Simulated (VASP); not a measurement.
Runs of VASP 6.6.1 on Cu3HS. The structure is that of space group Pm-3m (No. 221), or close to it. The cells are those of the table. 

| cell | k mesh | smearing | gap on the mesh (eV) | pressure (GPa) |
| --- | --- | --- | --- | --- |
| a = 4.240 Å, 5 atoms | 4 × 4 × 4 | gaussian 0.05 eV | 0.37 | (c) |
| a = 3.882 Å, 5 atoms | 10 × 10 × 10 | gaussian 0.02 eV | (b) | -5.2 |
| a = 3.770 Å, 5 atoms | 4 × 4 × 4 | gaussian 0.05 eV | (a) | 4.3 |
| a = 4.033 Å, 5 atoms | 4 × 4 × 4 | gaussian 0.05 eV | 0.46 | -12.3 |

Alike in all rows: task single point; level PBE; potentials or basis VASP PAW PBE potentials, release 64 (S, H, Cu); no spin polarisation; cutoff (eV) 600.

Q: Fill in the values left out.

A: (a) 0.49; (b) 0.07; (c) -16.5.

Caveats: semilocal functionals underestimate gaps, and a narrow one can read as zero; the cell stands under tension (at least some runs); the cell stands under pressure (at least some runs).

A k mesh can miss the band edges.

Cost: 4 timed runs behind this (PBE single point; inputs of 5 atoms) took 19 s to 2.1 min of wall time each, on one MPI rank of Intel Xeon (Emerald Rapids) or Intel Xeon 8481C. Launch command: `mpirun -np 1 vasp_std > vasp.out`. The hosts were shared with other jobs.
